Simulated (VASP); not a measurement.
# Mg (Im-3m) in VASP: further runs

Runs on Mg. Level: PBEsol. Tasks: relaxation of cell and atoms.

Everything below comes from runs of VASP 6.6.1. Logs are shortened: lines on timing, memory, paths and dates and some standing lists are left out, and cuts for length are marked.

## (1) The cell of the first run

It takes space group Im-3m (No. 229, cubic). The conventional cell has a = 3.555 Å, b = 3.555 Å, c = 3.555 Å, α = 90.00°, β = 90.00°, γ = 90.00°. Within 4.1 Å of Mg (site symmetry m-3m) lie 14 Mg at 3.08 to 3.55 Å.

This isn't the form of Mg at room conditions, which is hcp.

## (2) Relaxation of cell and atoms, PBEsol

The input, INCAR:

```
  PREC = Accurate
  ENCUT = 600
  EDIFF = 1E-7
  ISMEAR = 0
  SIGMA = 0.1
  LREAL = F
  LASPH = T
  NELM = 120
  ALGO = Normal
  ISIF = 3
  LWAVE = F
  LCHARG = F
  GGA = PS
  IBRION = 2
  NSW = 100
  EDIFFG = -0.01
  GGA_COMPAT = F
  NELMIN = 4
```

The input, KPOINTS:

```
regular mesh
0
Gamma
  22 22 22
```

The input, POSCAR:

```
Mg
1.0
   -1.7773159436      1.7773159436      1.7773159436
    1.7773159436     -1.7773159436      1.7773159436
    1.7773159436      1.7773159436     -1.7773159436
Mg
1
Direct
    0.0000000000      0.0000000000      0.0000000000
```

Potentials or basis: VASP PAW PBE potentials, release 64 (Mg).

On the command line:

```sh
$ cat potpaw_PBE.64/Mg/POTCAR > POTCAR
$ mpirun -np 1 vasp_std > vasp.out
```

OUTCAR:

```text
PREC = Accurate
   ENCUT = 600
   EDIFF = 1E-7
   ISMEAR = 0
   LREAL = F
   LASPH = T
   NELM = 120
   ISIF = 3
   GGA = PS
   IBRION = 2
   NSW = 100
   EDIFFG = -0.01
   NELMIN = 4

 ion  position               nearest neighbor table
   1  0.000  0.000  0.000-

  LATTYP: Found a body centered cubic cell.
 ALAT       =     3.5546318872

  Lattice vectors:

 A1 = (  -1.7773159436,   1.7773159436,   1.7773159436)
 A2 = (   1.7773159436,  -1.7773159436,   1.7773159436)
 A3 = (   1.7773159436,   1.7773159436,  -1.7773159436)

Analysis of symmetry for initial positions (statically):
=====================================================================
 Subroutine PRICEL returns:
 Original cell was already a primitive cell.

 Routine SETGRP: Setting up the symmetry group for a
 body centered cubic supercell.

 Subroutine GETGRP returns: Found 48 space group operations
 (whereof 48 operations were pure point group operations)
 out of a pool of 48 trial point group operations.

The static configuration has the point symmetry O_h .

Analysis of symmetry for dynamics (positions and initial velocities):
=====================================================================
 Subroutine PRICEL returns:
 Original cell was already a primitive cell.

 Routine SETGRP: Setting up the symmetry group for a
 body centered cubic supercell.

 Subroutine GETGRP returns: Found 48 space group operations
 (whereof 48 operations were pure point group operations)
 out of a pool of 48 trial point group operations.

The dynamic configuration has the point symmetry O_h .

 Subroutine INISYM returns: Found 48 space group operations
 (whereof 48 operations are pure point group operations),
 and found     1 'primitive' translations

----------------------------------------------------------------------------------------

                                     Primitive cell

  volume of cell :      22.4571

  direct lattice vectors                    reciprocal lattice vectors
    -1.777315944  1.777315944  1.777315944     0.000000000  0.281323083  0.281323083
     1.777315944 -1.777315944  1.777315944     0.281323083  0.000000000  0.281323083
     1.777315944  1.777315944 -1.777315944     0.281323083  0.281323083  0.000000000

  length of vectors
     3.078401515  3.078401515  3.078401515     0.397850919  0.397850919  0.397850919

  position of ions in fractional coordinates (direct lattice)
     0.000000000  0.000000000  0.000000000

  ion indices of the primitive-cell ions
   primitive index   ion index
                 1           1

----------------------------------------------------------------------------------------

 KPOINTS: regular mesh

Automatic generation of k-mesh.
 Grid dimensions read from file:
 generate k-points for:   22   22   22

 Generating k-lattice:

  Cartesian coordinates                     Fractional coordinates (reciprocal lattice)
     0.000000000  0.012787413  0.012787413     0.045454545  0.000000000  0.000000000
     0.012787413  0.000000000  0.012787413     0.000000000  0.045454545  0.000000000
     0.012787413  0.012787413  0.000000000     0.000000000  0.000000000  0.045454545

  Length of vectors
     0.018084133  0.018084133  0.018084133

  Shift w.r.t. Gamma in fractional coordinates (k-lattice)
     0.000000000  0.000000000  0.000000000

 Subroutine IBZKPT returns following result:
 ===========================================

 Found    328 irreducible k-points:

 Following reciprocal coordinates:
            Coordinates               Weight
  0.000000  0.000000  0.000000      1.000000
  0.045455  0.000000  0.000000     12.000000
  0.090909  0.000000  0.000000     12.000000
  0.136364  0.000000  0.000000     12.000000
  0.181818  0.000000  0.000000     12.000000
  0.227273  0.000000  0.000000     12.000000
[... 16 lines left out ...]
  0.090909  0.090909  0.000000     24.000000
  0.136364  0.090909 -0.000000     48.000000
 [... further k-points ...]
   k-points           NKPTS =    328   k-points in BZ     NKDIM =    328   number of bands    NBANDS=      5
   number of dos      NEDOS =    301   number of ions     NIONS =      1
   total plane-waves  NPLWV =  21952
   dimension x,y,z NGX =    28 NGY =   28 NGZ =   28
   dimension x,y,z NGXF=    56 NGYF=   56 NGZF=   56
   ions per type =               1
   NGX,Y,Z   is equivalent  to a cutoff of  15.12, 15.12, 15.12 a.u.
   NGXF,Y,Z  is equivalent  to a cutoff of  30.24, 30.24, 30.24 a.u.
 SYSTEM =  unknown system
   PREC   = accura    normal or accurate (medium, high low for compatibility)
   ISTART =      0    job   : 0-new  1-cont  2-samecut
   ICHARG =      2    charge: 1-file 2-atom 10-const
   ISPIN  =      1    spin polarized calculation?
   LNONCOLLINEAR =      F non collinear calculations
   LSORBIT =      F    spin-orbit coupling
   LASPH  =      T    aspherical Exc in radial PAW
   ENCUT  =  600.0 eV  44.10 Ry    6.64 a.u.   6.15  6.15  6.15*2*pi/ulx,y,z
   NELM   =    120;   NELMIN=  4; NELMDL= -5     # of ELM steps
   EDIFF  = 0.1E-06   stopping-criterion for ELM
   LREAL  =      F    real-space projection
   EDIFFG = -.1E-01   stopping-criterion for IOM
   NSW    =    100    number of steps for IOM
   IBRION =      2    ionic relax: 0-MD 1-quasi-New 2-CG
   NFREE  =      1    steps in history (QN), initial steepest desc. (CG)
   ISIF   =      3    stress and relaxation
   ISYM   =      2    0-nonsym 1-usesym 2-fastsym
   POTIM  = 0.5000    time-step for ionic-motion
   TEBEG  =    0.0;   TEEND  =   0.0 temperature during run
   PSTRESS=    0.0 pullay stress
   NELECT =       2.0000    total number of electrons
   NUPDOWN=      -1.0000    fix difference up-down
   EMIN   =  10.00;   EMAX   =-10.00  energy-range for DOS
   EFERMI =   0.00;   METHOD = LEGACY
   ISMEAR =     0;   SIGMA  =   0.10  broadening in eV -4-tet -1-fermi 0-gaus
   EFERMI_NEDOS =   21; number of points for ismear=-14 and -15
   IALGO  =     38    algorithm
   IMIX   =      4    mixing-type and parameters
     AMIX     =   0.40;   BMIX     =  1.00
     AMIX_MAG =   1.60;   BMIX_MAG =  1.00
  volume/ion in A,a.u.               =      22.46       151.55
  Fermi-wavevector in a.u.,A,eV,Ry     =   0.731083  1.381547  7.272080  0.534483
  Thomas-Fermi vector in A             =   1.823213
   LORBIT       =      0    0 simple, 1 ext, 2 COOP (PROOUT), +10 PAW based schemes
   GGA     = PS    functional components
   LHFCALC =     F    Hartree Fock is set to
   AEXX    =    0.0000 exact exchange contribution
   IVDW    =     0    specifies the selected vdW correction
   LEPSILON=     F    determine dielectric tensor
   LRPA    =     F    only Hartree local field effects (RPA)
 conjugate gradient relaxation of ions
 non-spin polarized calculation
 Gauss-broadening in eV      SIGMA  =   0.10
  energy-cutoff  :      600.00
  volume of cell :       22.46
 maximum number of plane-waves:       767
 NGX is ok and might be reduce to    28

 number of electron       2.0000000 magnetization

 Free energy of the ion-electron system (eV)
  ---------------------------------------------------
  ext. energy  EPLUGINS =         0.00000000
  ---------------------------------------------------
  free energy    TOTEN  =        -1.69515400 eV

  energy without entropy =       -1.69226587  energy(sigma->0) =       -1.69370994

 E-fermi :   2.7498     XC(G=0):  -8.6059

 val. band max:        2.7348425401   @ k =   0.2273   0.2273   0.2273
 cond. band min:       2.7568376562   @ k =   0.2727   0.2273   0.1818
 fundamental gap:      0.0219951161
 Fermi energy:         2.7497728838

 k-point     1 :       0.0000    0.0000    0.0000
  band No.  band energies     occupation
      1      -4.3137      2.00000
      2      15.8685      0.00000
      3      15.8685      0.00000
      4      15.8685      0.00000
      5      17.9163      0.00000

 k-point     2 :       0.0455    0.0000    0.0000
  band No.  band energies     occupation
      1      -4.2643      2.00000
      2      15.2522      0.00000
      3      15.5961      0.00000
      4      15.6130      0.00000
      5      17.3185      0.00000

 k-point     3 :       0.0909    0.0000    0.0000
  band No.  band energies     occupation
      1      -4.1164      2.00000
      2      13.8487      0.00000
      3      14.9973      0.00000
      4      15.0876      0.00000
      5      16.5054      0.00000

 k-point     4 :       0.1364    0.0000    0.0000
  band No.  band energies     occupation
      1      -3.8703      2.00000
      2      12.2656      0.00000
      3      14.3236      0.00000
      4      14.5240      0.00000
      5      15.7914      0.00000

 k-point     5 :       0.1818    0.0000    0.0000
  band No.  band energies     occupation
      1      -3.5269      2.00000
      2      10.6867      0.00000
      3      13.6765      0.00000
      4      13.9963      0.00000
      5      15.1541      0.00000

 k-point     6 :       0.2273    0.0000    0.0000
  band No.  band energies     occupation
      1      -3.0873      2.00000
      2       9.1579      0.00000
      3      13.0930      0.00000
      4      13.5280      0.00000
      5      14.5995      0.00000

 k-point     7 :       0.2727    0.0000    0.0000
  band No.  band energies     occupation
      1      -2.5527      2.00000
      2       7.6949      0.00000
      3      12.5887      0.00000
      4      13.1275      0.00000
      5      14.1298      0.00000

 k-point     8 :       0.3182    0.0000    0.0000
  band No.  band energies     occupation
      1      -1.9251      2.00000
      2       6.3049      0.00000
      3      12.1709      0.00000
      4      12.7985      0.00000
      5      13.7456      0.00000

 k-point     9 :       0.3636    0.0000    0.0000
  band No.  band energies     occupation
      1      -1.2066      2.00000
      2       4.9926      0.00000
      3      11.8435      0.00000
      4      12.5421      0.00000
      5      13.4469      0.00000

 k-point    10 :       0.4091    0.0000    0.0000
  band No.  band energies     occupation
      1      -0.4014      2.00000
      2       3.7629      0.00000
      3      11.6085      0.00000
      4      12.3589      0.00000
      5      13.2338      0.00000

 k-point    11 :       0.4545    0.0000    0.0000
  band No.  band energies     occupation
      1       0.4782      2.00000
      2       2.6287      1.91327
      3      11.4670      0.00000
      4      12.2490      0.00000
      5      13.1060      0.00000

 k-point    12 :       0.5000    0.0000    0.0000
  band No.  band energies     occupation
      1       1.2047      2.00000
      2       1.8172      2.00000
      3      11.4198      0.00000
      4      12.2124      0.00000
      5      13.0634      0.00000

 k-point    13 :       0.0455    0.0455    0.0000
  band No.  band energies     occupation
      1      -4.1657      2.00000
      2      14.5182      0.00000
      3      14.6701      0.00000
      4      15.3569      0.00000
      5      16.8421      0.00000

 k-point    14 :       0.0909    0.0455    0.0000
  band No.  band energies     occupation
      1      -3.9687      2.00000
      2      13.0647      0.00000
      3      13.9202      0.00000
      4      14.8218      0.00000
      5      16.3455      0.00000

 k-point    15 :       0.1364    0.0455   -0.0000
  band No.  band energies     occupation
      1      -3.6739      2.00000
      2      11.4887      0.00000
      3      13.2534      0.00000
      4      14.2560      0.00000
      5      15.7617      0.00000

 k-point    16 :       0.1818    0.0455   -0.0000
  band No.  band energies     occupation
      1      -3.2824      2.00000
      2       9.9386      0.00000
      3      12.6515      0.00000
      4      13.7326      0.00000
      5      15.2005      0.00000

 k-point    17 :       0.2273    0.0455    0.0000
  band No.  band energies     occupation
      1      -2.7953      2.00000
      2       8.4453      0.00000
      3      12.1255      0.00000
      4      13.2736      0.00000
      5      14.7003      0.00000

 k-point    18 :       0.2727    0.0455    0.0000
  band No.  band energies     occupation
      1      -2.2142      2.00000
      2       7.0206      0.00000
      3      11.6814      0.00000
      4      12.8868      0.00000
      5      14.2752      0.00000

 k-point    19 :       0.3182    0.0455    0.0000
  band No.  band energies     occupation
      1      -1.5411      2.00000
      2       5.6707      0.00000
      3      11.3231      0.00000
      4      12.5756      0.00000
      5      13.9315      0.00000

 k-point    20 :       0.3636    0.0455    0.0000
  band No.  band energies     occupation
      1      -0.7789      2.00000
      2       4.4001      0.00000
      3      11.0528      0.00000
      4      12.3413      0.00000
      5      13.6722      0.00000

 k-point    21 :       0.4091    0.0455    0.0000
  band No.  band energies     occupation
      1       0.0661      2.00000
      2       3.2160      0.00000
      3      10.8719      0.00000
      4      12.1847      0.00000
      5      13.4987      0.00000

 k-point    22 :       0.4545    0.0455    0.0000
  band No.  band energies     occupation
      1       0.9563      2.00000
      2       2.1562      2.00000
      3      10.7813      0.00000
      4      12.1063      0.00000
      5      13.4117      0.00000

 k-point    23 :       0.0909    0.0909    0.0000
  band No.  band energies     occupation
      1      -3.7230      2.00000
      2      12.1490      0.00000
      3      12.6137      0.00000
      4      14.3061      0.00000
      5      16.2393      0.00000

 k-point    24 :       0.1364    0.0909   -0.0000
  band No.  band energies     occupation
      1      -3.3801      2.00000
      2      10.7432      0.00000
      3      11.8246      0.00000
      4      13.7660      0.00000
      5      15.8935      0.00000

 [... further k-points ...]

------------------------ aborting loop because EDIFF is reached ----------------------------------------

  FORCE on cell =-STRESS in cart. coord.  units (eV):
  Direction    XX          YY          ZZ          XY          YZ          ZX
  --------------------------------------------------------------------------------------
  -------------------------------------------------------------------------------------
  Total        0.0032489      0.0032489      0.0032489      0.0000000      0.0000000     -0.0000000
  in kB        0.2317900      0.2317900      0.2317900      0.0000000      0.0000000     -0.0000000
  external PRESSURE =       0.2317900 kB  Pullay stress =       0.0000000 kB

 VOLUME and BASIS-vectors are now :
 -----------------------------------------------------------------------------
  energy-cutoff  :      600.00
  volume of cell :       22.46
      direct lattice vectors                 reciprocal lattice vectors
    -1.777315944  1.777315944  1.777315944     0.000000000  0.281323083  0.281323083
     1.777315944 -1.777315944  1.777315944     0.281323083  0.000000000  0.281323083
     1.777315944  1.777315944 -1.777315944     0.281323083  0.281323083  0.000000000

 POSITION                                       TOTAL-FORCE (eV/Angst)
 -----------------------------------------------------------------------------------
      0.00000      0.00000      0.00000         0.000000     -0.000000      0.000000
 -----------------------------------------------------------------------------------
    total drift:                               -0.000000     -0.000000     -0.000000

  FREE ENERGIE OF THE ION-ELECTRON SYSTEM (eV)
  ---------------------------------------------------
  free  energy   TOTEN  =        -1.6951540005 eV

  energy  without entropy=       -1.6922658732  energy(sigma->0) =       -1.69370994

 reached required accuracy - stopping structural energy minimisation
```

It took 24 s on 1 thread of Intel Xeon (Emerald Rapids), shared host; peak memory 0.2 GiB.

What came out:

```yaml
Free_energy: -1.6952 eV
Pressure_after_relaxing: 0.0 GPa
Band_gap_on_the_k_mesh: zero (bands 1 and 2 overlap by 4.82 eV)
```

Final structure:
```cif
data_structure
_symmetry_space_group_name_H-M 'P 1'
_symmetry_Int_Tables_number 1
_cell_length_a 3.0784
_cell_length_b 3.0784
_cell_length_c 3.0784
_cell_angle_alpha 109.471
_cell_angle_beta 109.471
_cell_angle_gamma 109.471
_cell_volume 22.46
loop_
_atom_site_label
_atom_site_type_symbol
_atom_site_fract_x
_atom_site_fract_y
_atom_site_fract_z
_atom_site_occupancy
Mg1 Mg 0.00000 0.00000 0.00000 1
```

Caveat: the PAW data sets were made with another functional, which shifts forces and pressure a little.

## (3) Relaxation of cell and atoms, PBEsol

The input, INCAR:

```
SYSTEM = Mg
PREC = Accurate ; ENCUT = 600
EDIFF = 1E-7 ; ISMEAR = 0
SIGMA = 0.1 ; LREAL = .False.
LASPH = .True. ; NELM = 120
ALGO = Normal ; ISIF = 3
LWAVE = .False. ; LCHARG = .False.
GGA = PS ; IBRION = 2
NSW = 90 ; EDIFFG = -0.04
GGA_COMPAT = .False. ; NELMIN = 4
```

The input, KPOINTS:

```
regular mesh
0
Gamma
  6 6 6
  0 0 0
```

POSCAR is that of step 2.

Potentials or basis: VASP PAW PBE potentials, release 64 (Mg).

On the command line:

```sh
$ cat potpaw_PBE.64/Mg/POTCAR > POTCAR
$ mpirun -np 1 vasp_std > vasp.out
```

It took 4.4 s on 1 thread of Intel Xeon (Emerald Rapids), shared host; peak memory 0.15 GiB.

It converged, with:

```
Free energy             : -1.7037 eV
Pressure after relaxing : 0.1 GPa
Band gap on the k mesh  : zero (bands 1 and 2 overlap by 4.82 eV)
```

Final structure:
```yaml
crystal:
  lattice:
    - [-1.77732, 1.77732, 1.77732]
    - [1.77732, -1.77732, 1.77732]
    - [1.77732, 1.77732, -1.77732]
  atoms:
    - { symbol: Mg, position: [0.00000, 0.00000, 0.00000] }
```

Levels at points of the mesh, in eV from the Fermi level:
| k point | band 1 | band 2 | band 3 | band 4 | band 5 |
| --- | --- | --- | --- | --- | --- |
| (0.00, 0.00, 0.00) | -7.25 | 12.93 | 12.93 | 12.93 | 14.98 |
| (0.50, 0.00, 0.00) | -1.73 | -1.12 | 8.48 | 9.28 | 10.13 |
| (0.50, 0.50, 0.50) | 3.70 | 3.70 | 3.70 | 3.80 | 3.80 |

Caveat: the k points lie up to 0.42 Å⁻¹ apart in the final cell, too coarse for converged energies and pressures of a metal; the PAW data sets were made with another functional, which shifts forces and pressure a little.

The gap in the log of VASP goes by the Fermi energy; the results here count the filled bands.